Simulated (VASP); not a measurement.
# Ru (P6_3/mmc) in VASP: a series of runs

The runs below take Ru through single point, with r2SCAN.

Everything below comes from runs of VASP 6.6.1. Logs are shortened: lines on timing, memory, paths and dates and some standing lists are left out, and cuts for length are marked.

## Step 1: The cell of the first run

Symmetry: P6_3/mmc, No. 194, hexagonal system. The conventional cell has a = 2.706 Å, b = 2.706 Å, c = 4.282 Å, α = 90.00°, β = 90.00°, γ = 120.00°. Within 3.5 Å of Ru (site symmetry -6m2) lie 12 Ru at 2.65 to 2.71 Å.

## Step 2: Single point, r2SCAN

The input, POSCAR:

```
Ru
1.0
    2.7058000000      0.0000000000      0.0000000000
   -1.3529000000      2.3432900000      0.0000000000
    0.0000000000      0.0000000000      4.2819000000
Ru
2
Direct
    0.3333333333      0.6666666667      0.2500000000
    0.6666666667      0.3333333333      0.7500000000
```

The input, INCAR.step1:

```
SYSTEM = Ru
  PREC = Accurate
  ENCUT = 550
  ISMEAR = 1
  SIGMA = 0.05
  LREAL = .FALSE.
  LASPH = .TRUE.
  NELM = 120
  NBANDS = 21
  GGA = PE
  ALGO = Normal
  EDIFF = 1E-5
  LWAVE = .TRUE.
  LCHARG = .FALSE.
  GGA_COMPAT = .FALSE.
```

The input, INCAR.step2:

```
SYSTEM = Ru
  PREC = Accurate
  ENCUT = 550
  EDIFF = 1E-6
  ISMEAR = 1
  SIGMA = 0.05
  LREAL = .FALSE.
  LASPH = .TRUE.
  NELM = 120
  ALGO = Normal
  ISIF = 2
  LWAVE = .FALSE.
  LCHARG = .FALSE.
  METAGGA = R2SCAN
  LMIXTAU = .TRUE.
  NBANDS = 21
  ISTART = 1
  GGA_COMPAT = .FALSE.
```

The input, KPOINTS:

```
Automatic mesh
0
G
  12 12 7
  0 0 0
```

Potentials or basis: VASP PAW PBE potentials, release 64 (Ru_pv).

Run with:

```console
$ cat potpaw_PBE.64/Ru_pv/POTCAR > POTCAR
$ cp INCAR.step1 INCAR
$ mpirun -np 1 vasp_std > vasp.out
$ cp INCAR.step2 INCAR
$ mpirun -np 1 vasp_std > vasp.out
```

OUTCAR:

```text
SYSTEM = Ru
   PREC = Accurate
   ENCUT = 550
   EDIFF = 1E-6
   ISMEAR = 1
   LREAL = .FALSE.
   LASPH = .TRUE.
   NELM = 120
   ISIF = 2
   METAGGA = R2SCAN
   ISTART = 1

 ion  position               nearest neighbor table
   1  0.333  0.667  0.250-   2 2.65   2 2.65   2 2.65   2 2.65   2 2.65   2 2.65
   2  0.667  0.333  0.750-   1 2.65   1 2.65   1 2.65   1 2.65   1 2.65   1 2.65

  LATTYP: Found a hexagonal cell.
 ALAT       =     2.7058000000
 C/A-ratio  =     1.5824894671

  Lattice vectors:

 A1 = (   2.7058000000,   0.0000000000,   0.0000000000)
 A2 = (  -1.3529000000,   2.3432900000,   0.0000000000)
 A3 = (   0.0000000000,   0.0000000000,   4.2819000000)

Analysis of symmetry for initial positions (statically):
=====================================================================
 Subroutine PRICEL returns:
 Original cell was already a primitive cell.

 Routine SETGRP: Setting up the symmetry group for a
 hexagonal supercell.

 Subroutine GETGRP returns: Found 24 space group operations
 (whereof 12 operations were pure point group operations)
 out of a pool of 24 trial point group operations.

The static configuration has the point symmetry D_3d.
 The point group associated with its full space group is D_6h.

Analysis of symmetry for dynamics (positions and initial velocities):
=====================================================================
 Subroutine PRICEL returns:
 Original cell was already a primitive cell.

 Routine SETGRP: Setting up the symmetry group for a
 hexagonal supercell.

 Subroutine GETGRP returns: Found 24 space group operations
 (whereof 12 operations were pure point group operations)
 out of a pool of 24 trial point group operations.

The dynamic configuration has the point symmetry D_3d.
 The point group associated with its full space group is D_6h.

 Subroutine INISYM returns: Found 24 space group operations
 (whereof 12 operations are pure point group operations),
 and found     1 'primitive' translations

----------------------------------------------------------------------------------------

                                     Primitive cell

  volume of cell :      27.1493

  direct lattice vectors                    reciprocal lattice vectors
     2.705800000  0.000000000  0.000000000     0.369576465  0.213375212  0.000000000
    -1.352900000  2.343290000  0.000000000     0.000000000  0.426750424  0.000000000
     0.000000000  0.000000000  4.281900000     0.000000000  0.000000000  0.233541185

  length of vectors
     2.705800000  2.705798668  4.281900000     0.426750214  0.426750424  0.233541185

  position of ions in fractional coordinates (direct lattice)
     0.333333333  0.666666667  0.250000000
     0.666666667  0.333333333  0.750000000

  ion indices of the primitive-cell ions
   primitive index   ion index
                 1           1
                 2           2

----------------------------------------------------------------------------------------

 KPOINTS: Automatic mesh

Automatic generation of k-mesh.
 Grid dimensions read from file:
 generate k-points for:   12   12    7

 Generating k-lattice:

  Cartesian coordinates                     Fractional coordinates (reciprocal lattice)
     0.030798039  0.017781268  0.000000000     0.083333333  0.000000000  0.000000000
     0.000000000  0.035562535  0.000000000     0.000000000  0.083333333  0.000000000
     0.000000000  0.000000000  0.033363026     0.000000000  0.000000000  0.142857143

  Length of vectors
     0.035562518  0.035562535  0.033363026

  Shift w.r.t. Gamma in fractional coordinates (k-lattice)
     0.000000000  0.000000000  0.000000000

 Subroutine IBZKPT returns following result:
 ===========================================

 Found     76 irreducible k-points:

 Following reciprocal coordinates:
            Coordinates               Weight
  0.000000  0.000000  0.000000      1.000000
  0.083333  0.000000  0.000000      6.000000
  0.166667  0.000000  0.000000      6.000000
  0.250000  0.000000  0.000000      6.000000
  0.333333 -0.000000  0.000000      6.000000
  0.416667  0.000000  0.000000      6.000000
[... 16 lines left out ...]
  0.250000  0.000000  0.142857     12.000000
  0.333333 -0.000000  0.142857     12.000000
 [... further k-points ...]
   k-points           NKPTS =     76   k-points in BZ     NKDIM =     76   number of bands    NBANDS=     21
   number of dos      NEDOS =    301   number of ions     NIONS =      2
   total plane-waves  NPLWV =  20736
   dimension x,y,z NGX =    24 NGY =   24 NGZ =   36
   dimension x,y,z NGXF=    48 NGYF=   48 NGZF=   72
   ions per type =               2
   NGX,Y,Z   is equivalent  to a cutoff of  14.75, 14.75, 13.98 a.u.
   NGXF,Y,Z  is equivalent  to a cutoff of  29.49, 29.49, 27.95 a.u.
 SYSTEM =  Ru
   PREC   = accura    normal or accurate (medium, high low for compatibility)
   ISTART =      1    job   : 0-new  1-cont  2-samecut
   ICHARG =      0    charge: 1-file 2-atom 10-const
   ISPIN  =      1    spin polarized calculation?
   LNONCOLLINEAR =      F non collinear calculations
   LSORBIT =      F    spin-orbit coupling
   LASPH  =      T    aspherical Exc in radial PAW
   ENCUT  =  550.0 eV  40.42 Ry    6.36 a.u.   5.17  5.17  8.19*2*pi/ulx,y,z
   NELM   =    120;   NELMIN=  2; NELMDL=  0     # of ELM steps
   EDIFF  = 0.1E-05   stopping-criterion for ELM
   LREAL  =      F    real-space projection
   EDIFFG = 0.1E-04   stopping-criterion for IOM
   NSW    =      0    number of steps for IOM
   IBRION =     -1    ionic relax: 0-MD 1-quasi-New 2-CG
   NFREE  =      0    steps in history (QN), initial steepest desc. (CG)
   ISIF   =      2    stress and relaxation
   ISYM   =      2    0-nonsym 1-usesym 2-fastsym
   POTIM  = 0.5000    time-step for ionic-motion
   TEBEG  =    0.0;   TEEND  =   0.0 temperature during run
   PSTRESS=    0.0 pullay stress
   NELECT =      28.0000    total number of electrons
   NUPDOWN=      -1.0000    fix difference up-down
   EMIN   =  10.00;   EMAX   =-10.00  energy-range for DOS
   EFERMI =   0.00;   METHOD = LEGACY
   ISMEAR =     1;   SIGMA  =   0.05  broadening in eV -4-tet -1-fermi 0-gaus
   EFERMI_NEDOS =   21; number of points for ismear=-14 and -15
   IALGO  =     38    algorithm
   IMIX   =      4    mixing-type and parameters
     AMIX     =   0.40;   BMIX     =  1.00
     AMIX_MAG =   1.60;   BMIX_MAG =  1.00
  volume/ion in A,a.u.               =      13.57        91.61
  Fermi-wavevector in a.u.,A,eV,Ry     =   1.654023  3.125649 37.222690  2.735791
  Thomas-Fermi vector in A             =   2.742361
   LORBIT       =      0    0 simple, 1 ext, 2 COOP (PROOUT), +10 PAW based schemes
   METAGGA = R2SCAN    functional components
   LHFCALC =     F    Hartree Fock is set to
   AEXX    =    0.0000 exact exchange contribution
   IVDW    =     0    specifies the selected vdW correction
   LEPSILON=     F    determine dielectric tensor
   LRPA    =     F    only Hartree local field effects (RPA)
 non-spin polarized calculation
 Methfessel and Paxton  Order N= 1 SIGMA  =   0.05
  energy-cutoff  :      550.00
  volume of cell :       27.15
 maximum number of plane-waves:       818
 NGX is ok and might be reduce to    24

 number of electron      28.0000001 magnetization

 Free energy of the ion-electron system (eV)
  ---------------------------------------------------
  ext. energy  EPLUGINS =         0.00000000
  ---------------------------------------------------
  free energy    TOTEN  =       -50.86463885 eV

  energy without entropy =      -50.86475424  energy(sigma->0) =      -50.86467731

 E-fermi :  12.7637     XC(G=0): -15.4128

 val. band max:       12.7535873977   @ k =   0.3333   0.1667   0.2857
 cond. band min:      12.7833312667   @ k =   0.3333   0.0833   0.2857
 fundamental gap:      0.0297438690
 Fermi energy:        12.7636918691

 k-point     1 :       0.0000    0.0000    0.0000
  band No.  band energies     occupation
      1     -32.3577      2.00000
      2     -31.3633      2.00000
      3     -31.3633      2.00000
      4     -31.1805      2.00000
      5     -31.1805      2.00000
      6     -31.1241      2.00000
[... 13 lines left out ...]
     20      21.1146      0.00000
     21      23.5583      0.00000

 k-point     2 :       0.0833    0.0000    0.0000
  band No.  band energies     occupation
      1     -32.3322      2.00000
      2     -31.4174      2.00000
      3     -31.3815      2.00000
      4     -31.2370      2.00000
      5     -31.1879      2.00000
      6     -31.1359      2.00000
[... 13 lines left out ...]
     20      21.1146      0.00000
     21      23.5159      0.00000

 k-point     3 :       0.1667    0.0000    0.0000
  band No.  band energies     occupation
      1     -32.2591      2.00000
      2     -31.5653      2.00000
      3     -31.4295      2.00000
      4     -31.3881      2.00000
      5     -31.2094      2.00000
      6     -31.1714      2.00000
[... 13 lines left out ...]
     20      21.1146      0.00000
     21      23.3821      0.00000

 k-point     4 :       0.2500    0.0000    0.0000
  band No.  band energies     occupation
      1     -32.1486      2.00000
      2     -31.7673      2.00000
      3     -31.5871      2.00000
      4     -31.4924      2.00000
      5     -31.2409      2.00000
      6     -31.2304      2.00000
[... 13 lines left out ...]
     20      21.1146      0.00000
     21      23.1925      0.00000

 k-point     5 :       0.3333   -0.0000    0.0000
  band No.  band energies     occupation
      1     -32.0179      2.00000
      2     -31.9690      2.00000
      3     -31.7785      2.00000
      4     -31.5530      2.00000
      5     -31.3094      2.00000
      6     -31.2741      2.00000
[... 13 lines left out ...]
     20      22.5918      0.00000
     21      22.9202      0.00000
[... 382 lines left out ...]
     20      21.1146      0.00000
     21      24.5521      0.00000

 k-point    22 :       0.1667    0.0000    0.1429
  band No.  band energies     occupation
      1     -32.2164      2.00000
      2     -31.5487      2.00000
      3     -31.4275      2.00000
      4     -31.4188      2.00000
      5     -31.2204      2.00000
      6     -31.1954      2.00000
[... 13 lines left out ...]
     20      21.1146      0.00000
     21      24.5432      0.00000

 k-point    23 :       0.2500    0.0000    0.1429
  band No.  band energies     occupation
      1     -32.1344      2.00000
      2     -31.7340      2.00000
      3     -31.6244      2.00000
      4     -31.4802      2.00000
      5     -31.2536      2.00000
      6     -31.2421      2.00000
[... 13 lines left out ...]
     20      21.1146      0.00000
     21      24.6396      0.00000

 k-point    24 :       0.3333   -0.0000    0.1429
  band No.  band energies     occupation
      1     -32.0984      2.00000
      2     -31.8734      2.00000
      3     -31.7945      2.00000
      4     -31.5394      2.00000
      5     -31.3074      2.00000
      6     -31.2882      2.00000
[... 13 lines left out ...]
     20      21.1146      0.00000
     21      24.8701      0.00000

 [... further k-points ...]

------------------------ aborting loop because EDIFF is reached ----------------------------------------

  FORCE on cell =-STRESS in cart. coord.  units (eV):
  Direction    XX          YY          ZZ          XY          YZ          ZX
  --------------------------------------------------------------------------------------
  -------------------------------------------------------------------------------------
  Total       -0.1209283     -0.1209281     -0.1327670      0.0000000      0.0000000      0.0000000
  in kB       -7.1364154     -7.1364061     -7.8350653      0.0000000      0.0000000      0.0000000
  external PRESSURE =      -7.3692956 kB  Pullay stress =       0.0000000 kB

 VOLUME and BASIS-vectors are now :
 -----------------------------------------------------------------------------
  energy-cutoff  :      550.00
  volume of cell :       27.15
      direct lattice vectors                 reciprocal lattice vectors
     2.705800000  0.000000000  0.000000000     0.369576465  0.213375212  0.000000000
    -1.352900000  2.343290000  0.000000000     0.000000000  0.426750424  0.000000000
     0.000000000  0.000000000  4.281900000     0.000000000  0.000000000  0.233541185

 POSITION                                       TOTAL-FORCE (eV/Angst)
 -----------------------------------------------------------------------------------
     -0.00000      1.56219      1.07048        -0.000000      0.000000      0.000000
      1.35290      0.78110      3.21143         0.000000     -0.000000      0.000000
 -----------------------------------------------------------------------------------
    total drift:                                0.000000     -0.000000      0.000000

  FREE ENERGIE OF THE ION-ELECTRON SYSTEM (eV)
  ---------------------------------------------------
  free  energy   TOTEN  =       -50.8646388465 eV

  energy  without entropy=      -50.8647542427  energy(sigma->0) =      -50.86467731
```

Wall time 3.3 min (1 thread of Intel Xeon (Emerald Rapids), shared host); peak memory 0.18 GiB.

What came out:

- Free energy: -50.8646 eV
- Pressure: -0.7 GPa
- Band gap on the k mesh: zero (bands 14 and 15 overlap by 3.09 eV)

Caveat: the PAW data sets were made with another functional, which shifts forces and pressure a little.

## Step 3: Single point, r2SCAN

POSCAR is that of step 2.

The input, INCAR.step1:

```
SYSTEM = Ru
PREC = Accurate
ENCUT = 550
ISMEAR = 1
SIGMA = 0.25
LREAL = .FALSE.
LASPH = .TRUE.
NELM = 120
NBANDS = 21
GGA = PE
ALGO = Normal
EDIFF = 1E-5
LWAVE = .TRUE.
LCHARG = .FALSE.
GGA_COMPAT = .FALSE.
```

The input, INCAR.step2:

```
SYSTEM = Ru
PREC = Accurate
ENCUT = 550
EDIFF = 1E-6
ISMEAR = 1
SIGMA = 0.25
LREAL = .FALSE.
LASPH = .TRUE.
NELM = 120
ALGO = Normal
ISIF = 2
LWAVE = .FALSE.
LCHARG = .FALSE.
METAGGA = R2SCAN
LMIXTAU = .TRUE.
NBANDS = 21
ISTART = 1
GGA_COMPAT = .FALSE.
```

KPOINTS is that of step 2.

Potentials or basis: VASP PAW PBE potentials, release 64 (Ru_pv).

Run with:

```console
$ cat potpaw_PBE.64/Ru_pv/POTCAR > POTCAR
$ cp INCAR.step1 INCAR
$ mpirun -np 1 vasp_std > vasp.out
$ cp INCAR.step2 INCAR
$ mpirun -np 1 vasp_std > vasp.out
```

It took 2 min on 1 thread of Intel Xeon 8481C, shared host; peak memory 0.19 GiB.

Results (log left out):

```
Free energy            : -50.8648 eV
Pressure               : -0.8 GPa
Band gap on the k mesh : zero (bands 14 and 15 overlap by 3.09 eV)
```

Stress tensor (GPa, compression positive):
```
-0.69  0.00  0.00
 0.00 -0.69  0.00
 0.00  0.00 -0.86
```

Levels at points of the mesh, in eV from the Fermi level:
| k point | band 12 | band 13 | band 14 | band 15 | band 16 | band 17 |
| --- | --- | --- | --- | --- | --- | --- |
| (0.00, 0.00, 0.00) | -2.03 | -2.03 | -1.49 | -1.49 | 1.20 | 1.20 |
| (0.50, 0.00, 0.00) | -1.90 | -1.61 | 1.45 | 1.88 | 1.96 | 4.21 |

Caveat: the PAW data sets were made with another functional, which shifts forces and pressure a little.

## Step 4: Single point, r2SCAN

POSCAR is that of step 3.

The input, INCAR.step1:

```
PREC = Accurate
ENCUT = 550
ISMEAR = 1
SIGMA = 0.1
LREAL = False
LASPH = True
NELM = 120
NBANDS = 21
GGA = PE
ALGO = Normal
EDIFF = 1E-5
LWAVE = True
LCHARG = False
GGA_COMPAT = False
```

The input, INCAR.step2:

```
PREC = Accurate
ENCUT = 550
EDIFF = 1E-6
ISMEAR = 1
SIGMA = 0.1
LREAL = False
LASPH = True
NELM = 120
ALGO = Normal
ISIF = 2
LWAVE = False
LCHARG = False
METAGGA = R2SCAN
LMIXTAU = True
NBANDS = 21
ISTART = 1
GGA_COMPAT = False
```

The input, KPOINTS:

```
Automatic mesh
0
Gamma
  12 12 7
```

Run with:

```console
$ cat potpaw_PBE.64/Ru_pv/POTCAR > POTCAR
$ cp INCAR.step1 INCAR
$ mpirun -np 1 vasp_std > vasp.out
$ cp INCAR.step2 INCAR
$ mpirun -np 1 vasp_std > vasp.out
```

It took 2.6 min on 1 thread of Intel Xeon 8481C, shared host; peak memory 0.19 GiB.

The run converged. Its results:

| Property | Result |
| --- | --- |
| Free energy | -50.8643 eV |
| Pressure | -0.7 GPa |
| Band gap on the k mesh | zero (bands 14 and 15 overlap by 3.09 eV) |

Stress tensor (GPa, compression positive):
```
-0.68  0.00  0.00
 0.00 -0.68  0.00
 0.00  0.00 -0.86
```

Levels at points of the mesh, in eV from the Fermi level:
```csv
k point,band 11,band 12,band 13,band 14,band 15,band 16,band 17,band 18
"(0.00, 0.00, 0.00)",-2.55,-2.03,-2.03,-1.49,-1.49,1.20,1.20,1.32
"(0.50, 0.00, 0.00)",-2.21,-1.90,-1.61,1.44,1.88,1.95,4.20,6.38
```

Caveat: the PAW data sets were made with another functional, which shifts forces and pressure a little.

## Step 5: Single point, r2SCAN

POSCAR is that of step 4.

The input, INCAR.step1:

```
  PREC = Accurate
  ENCUT = 550
  ISMEAR = 1
  SIGMA = 0.025
  LREAL = False
  LASPH = True
  NELM = 120
  NBANDS = 21
  GGA = PE
  ALGO = Normal
  EDIFF = 1E-5
  LWAVE = True
  LCHARG = False
  GGA_COMPAT = False
```

The input, INCAR.step2:

```
  PREC = Accurate
  ENCUT = 550
  EDIFF = 1E-6
  ISMEAR = 1
  SIGMA = 0.025
  LREAL = False
  LASPH = True
  NELM = 120
  ALGO = Normal
  ISIF = 2
  LWAVE = False
  LCHARG = False
  METAGGA = R2SCAN
  LMIXTAU = True
  NBANDS = 21
  ISTART = 1
  GGA_COMPAT = False
```

The input, KPOINTS:

```
regular mesh
0
Gamma
  12 12 7
```

Run with:

```console
$ cat potpaw_PBE.64/Ru_pv/POTCAR > POTCAR
$ cp INCAR.step1 INCAR
$ mpirun -np 1 vasp_std > vasp.out
$ cp INCAR.step2 INCAR
$ mpirun -np 1 vasp_std > vasp.out
```

Run time: 2.1 min. Hardware: 1 thread of Intel Xeon 8481C, shared host; peak memory 0.19 GiB.

It converged, with:

```yaml
Free_energy: -50.8646 eV
Pressure: -0.7 GPa
Band_gap_on_the_k_mesh: zero (bands 14 and 15 overlap by 3.09 eV)
```

Stress tensor (GPa, compression positive):
```
-0.77  0.00  0.00
 0.00 -0.77  0.00
 0.00  0.00 -0.68
```

Levels at points of the mesh, in eV from the Fermi level:
| k point | band 12 | band 13 | band 14 | band 15 | band 16 | band 17 |
| --- | --- | --- | --- | --- | --- | --- |
| (0.00, 0.00, 0.00) | -2.04 | -2.04 | -1.50 | -1.50 | 1.19 | 1.19 |
| (0.50, 0.00, 0.00) | -1.91 | -1.62 | 1.44 | 1.87 | 1.95 | 4.20 |

Caveat: the PAW data sets were made with another functional, which shifts forces and pressure a little.

## Step 6: The runs side by side

| smearing | gap on the mesh (eV) | pressure (GPa) |
| --- | --- | --- |
| methfessel-paxton 0.05 eV | none | -0.7 |
| methfessel-paxton 0.25 eV | none | -0.8 |
| methfessel-paxton 0.1 eV | none | -0.7 |
| methfessel-paxton 0.025 eV | none | -0.7 |

Alike in all rows: task single point; level r2SCAN; potentials or basis VASP PAW PBE potentials, release 64 (Ru_pv); no spin polarisation; cell as given; k mesh 12 × 12 × 7; cutoff (eV) 550.

Caveats: the PAW data sets were made with another functional, which shifts forces and pressure a little.

Total energies depend on the potentials used, so only differences within one code and one set of settings carry meaning.

The gap in the log of VASP goes by the Fermi energy; the results here count the filled bands.